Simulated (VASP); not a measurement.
# HfO2 (P4_2/nmc) in VASP: elastic constants with PBEsol

Aim: the elastic constants of HfO2 with PBEsol.

Everything below comes from runs of VASP 6.6.1. Logs are shortened: lines on timing, memory, paths and dates and some standing lists are left out, and cuts for length are marked.

## 1. The cell of the first run

The structure is tetragonal, space group P4_2/nmc (No. 137). The conventional cell has a = 3.558 Å, b = 3.558 Å, c = 5.172 Å, α = 90.00°, β = 90.00°, γ = 90.00°. Hf (site symmetry -4m2) has 8 O at 2.05 to 2.37 Å within 2.7 Å. O (site symmetry 2mm) has 4 Hf at 2.05 to 2.37 Å and 6 O at 2.57 to 2.59 Å within 2.7 Å.

## 2. Elastic constants, PBEsol

Contents of INCAR:

```
SYSTEM = HfO2
ALGO = Normal
EDIFF = 1E-8
ENCUT = 600
GGA = PS
IBRION = 6
ISIF = 3
ISMEAR = 0
KPAR = 4
LASPH = .TRUE.
LCHARG = .FALSE.
LREAL = .FALSE.
LWAVE = .FALSE.
NELM = 60
NFREE = 2
NSW = 1
POTIM = 0.015
PREC = Accurate
SIGMA = 0.01
```

Contents of KPOINTS:

```
k-points
0
G
  6 6 6
  0 0 0
```

Contents of POSCAR:

```
HfO2
1.0
    3.5580190000      0.0000000000      0.0000000000
    0.0000000000      3.5580190000      0.0000000000
    0.0000000000      0.0000000000      5.1718610000
Hf O
2 4
Direct
    0.5000000000      0.5000000000      0.5000000000
    0.0000000000      0.0000000000      0.0000000000
    0.0000000000      0.5000000000      0.6972080000
    0.5000000000      0.0000000000      0.8027920000
    0.5000000000      0.0000000000      0.3027920000
    0.0000000000      0.5000000000      0.1972080000
```

Potentials or basis: VASP PAW PBE potentials, release 64 (Hf_pv, O).

The run is started by

```bash
$ cat potpaw_PBE.64/Hf_pv/POTCAR potpaw_PBE.64/O/POTCAR > POTCAR
$ mpirun -np 4 vasp_std > vasp.out
```

OUTCAR:

```text
SYSTEM = HfO2
   EDIFF = 1E-8
   ENCUT = 600
   GGA = PS
   IBRION = 6
   ISIF = 3
   ISMEAR = 0
   LASPH = .TRUE.
   LREAL = .FALSE.
   NELM = 60
   NFREE = 2
   NSW = 1
   POTIM = 0.015
   PREC = Accurate

 ion  position               nearest neighbor table
   1  0.500  0.500  0.500-   3 2.05   5 2.05   5 2.05   3 2.05   4 2.37   4 2.37   6 2.37   6 2.37
                             2 3.61   2 3.61   2 3.61   2 3.61   2 3.61   2 3.61   2 3.61   2 3.61
   2  0.000  0.000  0.000-   4 2.05   6 2.05   6 2.05   4 2.05   3 2.37   5 2.37   3 2.37   5 2.37
                             1 3.61   1 3.61   1 3.61   1 3.61   1 3.61   1 3.61   1 3.61   1 3.61
   3  0.000  0.500  0.697-   1 2.05   1 2.05   2 2.37   2 2.37
   4  0.500  0.000  0.803-   2 2.05   2 2.05   1 2.37   1 2.37
   5  0.500  0.000  0.303-   1 2.05   1 2.05   2 2.37   2 2.37
   6  0.000  0.500  0.197-   2 2.05   2 2.05   1 2.37   1 2.37

  LATTYP: Found a simple tetragonal cell.
 ALAT       =     3.5580190000
 C/A-ratio  =     1.4535788033

  Lattice vectors:

 A1 = (   3.5580190000,   0.0000000000,   0.0000000000)
 A2 = (   0.0000000000,   3.5580190000,   0.0000000000)
 A3 = (   0.0000000000,   0.0000000000,   5.1718610000)

Analysis of symmetry for initial positions (statically):
=====================================================================
 Subroutine PRICEL returns:
 Original cell was already a primitive cell.

 Routine SETGRP: Setting up the symmetry group for a
 simple tetragonal supercell.

 Subroutine GETGRP returns: Found 16 space group operations
 (whereof  8 operations were pure point group operations)
 out of a pool of 16 trial point group operations.

The static configuration has the point symmetry D_2d.
 The point group associated with its full space group is D_4h.

Analysis of symmetry for dynamics (positions and initial velocities):
=====================================================================
 Subroutine PRICEL returns:
 Original cell was already a primitive cell.

 Routine SETGRP: Setting up the symmetry group for a
 simple tetragonal supercell.

 Subroutine GETGRP returns: Found 16 space group operations
 (whereof  8 operations were pure point group operations)
 out of a pool of 16 trial point group operations.

The dynamic configuration has the point symmetry D_2d.
 The point group associated with its full space group is D_4h.

 Subroutine INISYM returns: Found 16 space group operations
 (whereof  8 operations are pure point group operations),
 and found     1 'primitive' translations

----------------------------------------------------------------------------------------

                                     Primitive cell

  volume of cell :      65.4732

  direct lattice vectors                    reciprocal lattice vectors
     3.558019000  0.000000000  0.000000000     0.281055273  0.000000000  0.000000000
     0.000000000  3.558019000  0.000000000     0.000000000  0.281055273  0.000000000
     0.000000000  0.000000000  5.171861000     0.000000000  0.000000000  0.193353998

  length of vectors
     3.558019000  3.558019000  5.171861000     0.281055273  0.281055273  0.193353998

  position of ions in fractional coordinates (direct lattice)
     0.500000000  0.500000000  0.500000000
     0.000000000  0.000000000  0.000000000
[... 137 lines left out ...]

  FORCE on cell =-STRESS in cart. coord.  units (eV):
  Direction    XX          YY          ZZ          XY          YZ          ZX
  --------------------------------------------------------------------------------------
  -------------------------------------------------------------------------------------
  Total       -0.5619854     -0.5619854     -0.8295891      0.0000000      0.0000000      0.0000000
  in kB      -13.7522012    -13.7522012    -20.3006653      0.0000000      0.0000000      0.0000000
  external PRESSURE =     -15.9350225 kB  Pullay stress =       0.0000000 kB
[... 101 lines left out ...]
  FREE ENERGIE OF THE ION-ELECTRON SYSTEM (eV)
  ---------------------------------------------------
  free  energy   TOTEN  =       -63.4018837596 eV

  energy  without entropy=      -63.4018837596  energy(sigma->0) =      -63.40188376

[... ionic steps 4 to 20 ...]

--------------------------------------- Ionic step       21  -------------------------------------------

 number of electron      44.0000025 magnetization

------------------------ aborting loop because EDIFF is reached ----------------------------------------
[... 75 lines left out ...]
--------------------------------------- Ionic step       23  -------------------------------------------

 number of electron      44.0000026 magnetization

 Free energy of the ion-electron system (eV)
  ---------------------------------------------------
  ext. energy  EPLUGINS =         0.00000000
  ---------------------------------------------------
  free energy    TOTEN  =       -63.41366886 eV

  energy without entropy =      -63.41366886  energy(sigma->0) =      -63.41366886

 E-fermi :   3.5157     XC(G=0): -12.0651

 val. band max:        3.3652285024   @ k =   0.0000   0.0000   0.5000
 cond. band min:       8.0028694579   @ k =   0.0000   0.0000   0.0000
 fundamental gap:      4.6376409554
 Fermi energy:         3.5157445546

 k-point     1 :       0.0000    0.0000    0.0000
  band No.  band energies     occupation
      1     -25.9122      2.00000
      2     -25.5356      2.00000
      3     -25.5353      2.00000
      4     -25.4690      2.00000
      5     -25.4167      2.00000
      6     -25.4150      2.00000
[... 685 lines left out ...]
     25       9.0644      0.00000
     26       9.1257      0.00000

 [... further k-points ...]

------------------------ aborting loop because EDIFF is reached ----------------------------------------

  FORCE on cell =-STRESS in cart. coord.  units (eV):
  Direction    XX          YY          ZZ          XY          YZ          ZX
  --------------------------------------------------------------------------------------
  -------------------------------------------------------------------------------------
  Total       -0.3731026     -0.6204596     -0.6906309      0.0000000      0.0000000      0.0000000
  in kB       -9.1300987    -15.1831087    -16.9002537      0.0000000      0.0000000      0.0000000
  external PRESSURE =     -13.7378204 kB  Pullay stress =       0.0000000 kB
[... 21 lines left out ...]
  FREE ENERGIE OF THE ION-ELECTRON SYSTEM (eV)
  ---------------------------------------------------
  free  energy   TOTEN  =       -63.4136688649 eV

  energy  without entropy=      -63.4136688649  energy(sigma->0) =      -63.41366886

 INTERNAL STRAIN TENSORS FROM STRAINED CELLS
 ============================================

 INTERNAL STRAIN TENSOR FOR ION    1 for displacements in x,y,z  (eV/Angst):
          X           Y           Z          XY          YZ          ZX
  --------------------------------------------------------------------------------
  x     0.00000     0.00000     0.00000     0.00000     0.00000    13.69709
  y     0.00000     0.00000     0.00000     0.00000   -13.68832     0.00000
  z    20.53994   -20.53958     0.00000    -0.00015     0.00110    -0.00084

 INTERNAL STRAIN TENSORS FROM DISPLACED ATOMS
 ============================================

 INTERNAL STRAIN TENSOR FOR ION    1 for displacements in x,y,z  (eV/Angst):
          X           Y           Z          XY          YZ          ZX
  --------------------------------------------------------------------------------
  x     0.00000     0.00000     0.00000     0.00000     0.00000    13.68673
  y     0.00000     0.00000     0.00000     0.00000   -13.68673     0.00000
  z    20.50149   -20.50149     0.00000     0.00000     0.00000     0.00000

 INTERNAL STRAIN TENSOR FOR ION    6 for displacements in x,y,z  (eV/Angst):
          X           Y           Z          XY          YZ          ZX
  --------------------------------------------------------------------------------
  x     0.00000     0.00000     0.00000     0.00000     0.00000     2.85939
  y     0.00000     0.00000     0.00000     0.00000   -10.38594     0.00000
  z     4.04804   -12.22953    -9.01950     0.00000     0.00000     0.00000

 Eigenvectors and eigenvalues of the dynamical matrix
 ----------------------------------------------------

   1 f  =   20.221051 THz   127.052608 2PiTHz  674.501645 cm-1    83.627508 meV
             X         Y         Z           dx          dy          dz
      1.779009  1.779009  2.585930     0.002288    0.077548    0.000000
      0.000000  0.000000  0.000000    -0.002288   -0.077548   -0.000000
      0.000000  1.779009  3.605863    -0.020712   -0.028770   -0.000000
      1.779009  0.000000  4.151929     0.020712    0.028770   -0.000000
      1.779009  0.000000  1.565998    -0.000849   -0.701943    0.000000
      0.000000  1.779009  1.019932     0.000849    0.701943    0.000000
[... 145 lines left out ...]
  18 f/i=    0.000726 THz     0.004561 2PiTHz    0.024211 cm-1     0.003002 meV
             X         Y         Z           dx          dy          dz
      1.779009  1.779009  2.585930    -0.000000   -0.000000   -0.651122
      0.000000  0.000000  0.000000    -0.000000   -0.000000   -0.651122
      0.000000  1.779009  3.605863    -0.000000   -0.000000   -0.194987
      1.779009  0.000000  4.151929    -0.000000   -0.000000   -0.194987
      1.779009  0.000000  1.565998    -0.000000   -0.000000   -0.194987
      0.000000  1.779009  1.019932    -0.000000   -0.000000   -0.194987

--------------------------------------------------------------------------------------------------------

 ELASTIC MODULI CONTR FROM IONIC RELAXATION (kBar)
 Direction    XX          YY          ZZ          XY          YZ          ZX
 --------------------------------------------------------------------------------
 XX        -889.0228    323.9317   -622.9729      0.0000     -0.0000     -0.0000
 YY         323.9317   -889.0228   -622.9729      0.0000     -0.0000     -0.0000
 ZZ        -622.9729   -622.9729  -1373.5666      0.0000     -0.0000     -0.0000
 XY           0.0000      0.0000      0.0000      0.0000      0.0000      0.0000
 YZ          -0.0000     -0.0000     -0.0000      0.0000   -833.2830     -0.0000
 ZX          -0.0000     -0.0000     -0.0000      0.0000     -0.0000   -833.2835
 --------------------------------------------------------------------------------

 TOTAL ELASTIC MODULI (kBar)
 Direction    XX          YY          ZZ          XY          YZ          ZX
 --------------------------------------------------------------------------------
 XX        3869.0628   2373.2459    644.4540      0.0000     -0.0000     -0.0000
 YY        2373.2459   3869.0628    644.4540      0.0000     -0.0000     -0.0000
 ZZ         644.4540    644.4540   3117.2881      0.0000     -0.0000     -0.0000
 XY           0.0000      0.0000      0.0000   1784.4097      0.0000      0.0000
 YZ          -0.0000     -0.0000     -0.0000      0.0000    166.2466     -0.0000
 ZX          -0.0000     -0.0000     -0.0000      0.0000     -0.0000    166.2458
 --------------------------------------------------------------------------------
```

It took 20 min on 4 MPI ranks of Oxide Virtual Turin-like, shared host; peak memory 0.37 GiB.

Results:

```yaml
Voigt_bulk_modulus: 200 GPa
Highest_phonon_frequency_at_Γ_LO-TO_splitting_left_out: 675 cm⁻¹
```

Phonon frequencies in cm⁻¹ (negative: imaginary):
```tsv
q point	frequencies
(0.000, 0.000, 0.000)	0 0 0 65 65 101 101 219 314 321 437 437 474 474 594 650 675 675
```

Elastic tensor in Voigt notation (GPa, in the Cartesian axes of the cell as first typed):
```
386 236  63   0   0   0
236 386  63   0   0   0
 63  63 310   0   0   0
  0   0   0  17   0   0
  0   0   0   0  17   0
  0   0   0   0   0 178
```

Clamped-ion elastic tensor (GPa):
```
474 204 125   0   0   0
204 474 125   0   0   0
125 125 447   0   0   0
  0   0   0 100   0   0
  0   0   0   0 100   0
  0   0   0   0   0 178
```

Note on the elastic constants: the pressures along x, y and z are −1.4, −1.4 and −2.0 GPa, from the first "in kB" line of OUTCAR. With IBRION = 6, VASP's tables follow a convention in which the nine constants of the upper-left block (C11, C12, …, C33) lack the cell's pressure, while stability, moduli and sound speeds follow from the slopes of stress against strain, which include it. So each of those nine had the mean of the pressures along its two axes added, and the others, such as C44, are unchanged. For a stress that isn't hydrostatic this is approximate, and the constants may still be off by about 0.65 GPa. That makes C11 386 GPa in place of 387, and the Voigt bulk modulus 200 GPa in place of 202. The table in the OUTCAR excerpt is as VASP printed it.

Caveat: the cell is under stress, which shifts elastic constants; the PAW data sets were made with another functional, which shifts forces and pressure a little; spin-orbit coupling is left out, which moves the levels of the heavy elements.
